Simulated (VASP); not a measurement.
# Ti (P6/mmm) in VASP: single point with PBEsol

Aim: the single point of Ti with PBEsol.

Program: VASP 6.6.1. These are calculated values, not measurements. Logs are shortened: lines on timing, memory, paths and dates and some standing lists are left out, and cuts for length are marked.

### Step 1. The cell of the first run

Symmetry: P6/mmm, No. 191, hexagonal system. The conventional cell has a = 2.416 Å, b = 2.416 Å, c = 2.366 Å, α = 90.00°, β = 90.00°, γ = 120.00°. Within 3.1 Å of Ti (site symmetry 6/mmm) lie 8 Ti at 2.37 to 2.42 Å.

This isn't the form of Ti at room conditions, which is hcp.

### Step 2. Single point, PBEsol

File INCAR:

```
PREC     = Accurate       # precision mode
ENCUT    = 500            # plane-wave cutoff, eV
EDIFF    = 1E-6           # SCF threshold, eV
ISMEAR   = -1             # smearing method
SIGMA    = 0.1            # smearing width, eV
LREAL    = F              # projectors in reciprocal space
LASPH    = T              # aspherical terms in the spheres
NELM     = 120            # most SCF steps
ALGO     = Normal         # electronic algorithm
ISIF     = 2              # what is computed and relaxed
LWAVE    = F              # write WAVECAR
LCHARG   = F              # write CHGCAR
GGA      = PS             # functional
NBANDS   = 12             # bands
GGA_COMPAT= F
```

File KPOINTS:

```
Automatic mesh
0
Gamma
  18 18 16
```

File POSCAR:

```
Ti
1.0
    2.4160838617      0.0000000000      0.0000000000
   -1.2080419308      2.0923900019      0.0000000000
    0.0000000000      0.0000000000      2.3662995862
Ti
1
Direct
    0.0000000000      0.0000000000      0.0000000000
```

Potentials or basis: VASP PAW PBE potentials, release 64 (Ti_sv).

Started as:

```
> cat potpaw_PBE.64/Ti_sv/POTCAR > POTCAR
> mpirun -np 1 vasp_std > vasp.out
```

OUTCAR:

```text
PREC = Accurate
   ENCUT = 500
   EDIFF = 1E-6
   ISMEAR = -1
   LREAL = F
   LASPH = T
   NELM = 120
   ISIF = 2
   GGA = PS

 ion  position               nearest neighbor table
   1  0.000  0.000  0.000-

  LATTYP: Found a hexagonal cell.
 ALAT       =     2.4160838617
 C/A-ratio  =     0.9793946409

  Lattice vectors:

 A1 = (   2.4160838617,   0.0000000000,   0.0000000000)
 A2 = (  -1.2080419308,   2.0923900019,   0.0000000000)
 A3 = (   0.0000000000,   0.0000000000,   2.3662995862)

Analysis of symmetry for initial positions (statically):
=====================================================================
 Subroutine PRICEL returns:
 Original cell was already a primitive cell.

 Routine SETGRP: Setting up the symmetry group for a
 hexagonal supercell.

 Subroutine GETGRP returns: Found 24 space group operations
 (whereof 24 operations were pure point group operations)
 out of a pool of 24 trial point group operations.

The static configuration has the point symmetry D_6h.

Analysis of symmetry for dynamics (positions and initial velocities):
=====================================================================
 Subroutine PRICEL returns:
 Original cell was already a primitive cell.

 Routine SETGRP: Setting up the symmetry group for a
 hexagonal supercell.

 Subroutine GETGRP returns: Found 24 space group operations
 (whereof 24 operations were pure point group operations)
 out of a pool of 24 trial point group operations.

The dynamic configuration has the point symmetry D_6h.

 Subroutine INISYM returns: Found 24 space group operations
 (whereof 24 operations are pure point group operations),
 and found     1 'primitive' translations

----------------------------------------------------------------------------------------

                                     Primitive cell

  volume of cell :      11.9626

  direct lattice vectors                    reciprocal lattice vectors
     2.416083862  0.000000000  0.000000000     0.413892918  0.238961188  0.000000000
    -1.208041931  2.092390002  0.000000000     0.000000000  0.477922375  0.000000000
     0.000000000  0.000000000  2.366299586     0.000000000  0.000000000  0.422600759

  length of vectors
     2.416083862  2.416083862  2.366299586     0.477922375  0.477922375  0.422600759

  position of ions in fractional coordinates (direct lattice)
     0.000000000  0.000000000  0.000000000

  ion indices of the primitive-cell ions
   primitive index   ion index
                 1           1

----------------------------------------------------------------------------------------

 KPOINTS: Automatic mesh

Automatic generation of k-mesh.
 Grid dimensions read from file:
 generate k-points for:   18   18   16

 Generating k-lattice:

  Cartesian coordinates                     Fractional coordinates (reciprocal lattice)
     0.022994051  0.013275622  0.000000000     0.055555556  0.000000000  0.000000000
     0.000000000  0.026551243  0.000000000     0.000000000  0.055555556  0.000000000
     0.000000000  0.000000000  0.026412547     0.000000000  0.000000000  0.062500000

  Length of vectors
     0.026551243  0.026551243  0.026412547

  Shift w.r.t. Gamma in fractional coordinates (k-lattice)
     0.000000000  0.000000000  0.000000000

 Subroutine IBZKPT returns following result:
 ===========================================

 Found    333 irreducible k-points:

 Following reciprocal coordinates:
            Coordinates               Weight
  0.000000  0.000000  0.000000      1.000000
  0.055556  0.000000  0.000000      6.000000
  0.111111  0.000000  0.000000      6.000000
  0.166667  0.000000  0.000000      6.000000
  0.222222  0.000000  0.000000      6.000000
  0.277778 -0.000000  0.000000      6.000000
[... 16 lines left out ...]
  0.333333  0.111111  0.000000     12.000000
  0.388889  0.111111  0.000000     12.000000
 [... further k-points ...]
   k-points           NKPTS =    333   k-points in BZ     NKDIM =    333   number of bands    NBANDS=     12
   number of dos      NEDOS =    301   number of ions     NIONS =      1
   total plane-waves  NPLWV =   5832
   dimension x,y,z NGX =    18 NGY =   18 NGZ =   18
   dimension x,y,z NGXF=    36 NGYF=   36 NGZF=   36
   ions per type =               1
   NGX,Y,Z   is equivalent  to a cutoff of  12.39, 12.39, 12.65 a.u.
   NGXF,Y,Z  is equivalent  to a cutoff of  24.77, 24.77, 25.29 a.u.
 SYSTEM =  unknown system
   PREC   = accura    normal or accurate (medium, high low for compatibility)
   ISTART =      0    job   : 0-new  1-cont  2-samecut
   ICHARG =      2    charge: 1-file 2-atom 10-const
   ISPIN  =      1    spin polarized calculation?
   LNONCOLLINEAR =      F non collinear calculations
   LSORBIT =      F    spin-orbit coupling
   LASPH  =      T    aspherical Exc in radial PAW
   ENCUT  =  500.0 eV  36.75 Ry    6.06 a.u.   4.41  4.41  4.31*2*pi/ulx,y,z
   NELM   =    120;   NELMIN=  2; NELMDL= -5     # of ELM steps
   EDIFF  = 0.1E-05   stopping-criterion for ELM
   LREAL  =      F    real-space projection
   EDIFFG = 0.1E-04   stopping-criterion for IOM
   NSW    =      0    number of steps for IOM
   IBRION =     -1    ionic relax: 0-MD 1-quasi-New 2-CG
   NFREE  =      0    steps in history (QN), initial steepest desc. (CG)
   ISIF   =      2    stress and relaxation
   ISYM   =      2    0-nonsym 1-usesym 2-fastsym
   POTIM  = 0.5000    time-step for ionic-motion
   TEBEG  =    0.0;   TEEND  =   0.0 temperature during run
   PSTRESS=    0.0 pullay stress
   NELECT =      12.0000    total number of electrons
   NUPDOWN=      -1.0000    fix difference up-down
   EMIN   =  10.00;   EMAX   =-10.00  energy-range for DOS
   EFERMI =   0.00;   METHOD = LEGACY
   ISMEAR =    -1;   SIGMA  =   0.10  broadening in eV -4-tet -1-fermi 0-gaus
   EFERMI_NEDOS =   21; number of points for ismear=-14 and -15
   IALGO  =     38    algorithm
   IMIX   =      4    mixing-type and parameters
     AMIX     =   0.40;   BMIX     =  1.00
     AMIX_MAG =   1.60;   BMIX_MAG =  1.00
  volume/ion in A,a.u.               =      11.96        80.73
  Fermi-wavevector in a.u.,A,eV,Ry     =   1.638804  3.096891 36.540893  2.685680
  Thomas-Fermi vector in A             =   2.729716
   LORBIT       =      0    0 simple, 1 ext, 2 COOP (PROOUT), +10 PAW based schemes
   GGA     = PS    functional components
   LHFCALC =     F    Hartree Fock is set to
   AEXX    =    0.0000 exact exchange contribution
   IVDW    =     0    specifies the selected vdW correction
   LEPSILON=     F    determine dielectric tensor
   LRPA    =     F    only Hartree local field effects (RPA)
 non-spin polarized calculation
  energy-cutoff  :      500.00
  volume of cell :       11.96
 maximum number of plane-waves:       320
 NGX is ok and might be reduce to    18

 number of electron      11.9999993 magnetization

 Free energy of the ion-electron system (eV)
  ---------------------------------------------------
  ext. energy  EPLUGINS =         0.00000000
  ---------------------------------------------------
  free energy    TOTEN  =        -7.25656587 eV

  energy without entropy =       -7.22973992  energy(sigma->0) =       -7.24315290

 E-fermi :  12.3939     XC(G=0): -13.4963

 val. band max:       12.3872550297   @ k =   0.1111   0.1111   0.0625
 cond. band min:      12.3982465787   @ k =   0.2222   0.1667   0.4375
 fundamental gap:      0.0109915491
 Fermi energy:        12.3938569840

 k-point     1 :       0.0000    0.0000    0.0000
  band No.  band energies     occupation
      1     -43.7615      2.00000
      2     -18.8539      2.00000
      3     -18.5359      2.00000
      4     -18.5359      2.00000
      5       6.1539      2.00000
      6      10.0832      2.00000
      7      13.6921      0.00000
      8      13.6921      0.00000
      9      18.3910      0.00000
     10      18.3910      0.00000
     11      30.8208      0.00000
     12      31.9006      0.00000

 k-point     2 :       0.0556    0.0000    0.0000
  band No.  band energies     occupation
      1     -43.7433      2.00000
      2     -18.8442      2.00000
      3     -18.6221      2.00000
      4     -18.5539      2.00000
      5       6.3004      2.00000
      6      10.1588      2.00000
      7      13.5449      0.00002
      8      13.8157      0.00000
      9      18.2476      0.00000
     10      18.3690      0.00000
     11      31.0289      0.00000
     12      32.1525      0.00000

 k-point     3 :       0.1111    0.0000    0.0000
  band No.  band energies     occupation
      1     -43.6905      2.00000
      2     -18.8668      2.00000
      3     -18.8161      2.00000
      4     -18.6052      2.00000
      5       6.7177      2.00000
      6      10.3730      2.00000
      7      13.1645      0.00090
      8      14.1795      0.00000
      9      17.8565      0.00000
     10      18.3064      0.00000
     11      31.4922      0.00000
     12      32.8650      0.00000
[... 286 lines left out ...]
 k-point    23 :       0.3333    0.1111    0.0000
  band No.  band energies     occupation
      1     -43.1768      2.00000
      2     -20.8034      2.00000
      3     -19.2351      2.00000
      4     -18.5516      2.00000
      5       9.5131      2.00000
      6      11.3443      1.99994
      7      13.6238      0.00001
      8      15.2978      0.00000
      9      17.5005      0.00000
     10      18.8255      0.00000
     11      26.4264      0.00000
     12      30.1726      0.00000

 k-point    24 :       0.3889    0.1111    0.0000
  band No.  band energies     occupation
      1     -43.1216      2.00000
      2     -20.9880      2.00000
      3     -19.2986      2.00000
      4     -18.5241      2.00000
      5       9.3790      2.00000
      6      11.6947      1.99816
      7      14.1583      0.00000
      8      15.0887      0.00000
      9      17.4186      0.00000
     10      19.4517      0.00000
     11      25.5118      0.00000
     12      29.5718      0.00000

 [... further k-points ...]

------------------------ aborting loop because EDIFF is reached ----------------------------------------

  FORCE on cell =-STRESS in cart. coord.  units (eV):
  Direction    XX          YY          ZZ          XY          YZ          ZX
  --------------------------------------------------------------------------------------
  -------------------------------------------------------------------------------------
  Total        4.6622978      4.6622978      4.6632019      0.0000000     -0.0000000      0.0000000
  in kB      624.4335375    624.4335375    624.5546345      0.0000000     -0.0000000      0.0000000
  external PRESSURE =     624.4739032 kB  Pullay stress =       0.0000000 kB

 VOLUME and BASIS-vectors are now :
 -----------------------------------------------------------------------------
  energy-cutoff  :      500.00
  volume of cell :       11.96
      direct lattice vectors                 reciprocal lattice vectors
     2.416083862  0.000000000  0.000000000     0.413892918  0.238961188  0.000000000
    -1.208041931  2.092390002  0.000000000     0.000000000  0.477922375  0.000000000
     0.000000000  0.000000000  2.366299586     0.000000000  0.000000000  0.422600759

 POSITION                                       TOTAL-FORCE (eV/Angst)
 -----------------------------------------------------------------------------------
      0.00000      0.00000      0.00000         0.000000      0.000000      0.000000
 -----------------------------------------------------------------------------------
    total drift:                                0.000000      0.000000      0.000000

  FREE ENERGIE OF THE ION-ELECTRON SYSTEM (eV)
  ---------------------------------------------------
  free  energy   TOTEN  =        -7.2565658747 eV

  energy  without entropy=       -7.2297399209  energy(sigma->0) =       -7.24315290
```

Wall time 42 s (1 thread of Intel Xeon 8481C, shared host); peak memory 0.16 GiB.

What came out:

* Free energy: -7.2566 eV
* Pressure: 62.4 GPa
* Band gap on the k mesh: zero (bands 6 and 7 overlap by 1.23 eV)

Caveat: the cell stands under pressure; the PAW data sets were made with another functional, which shifts forces and pressure a little.
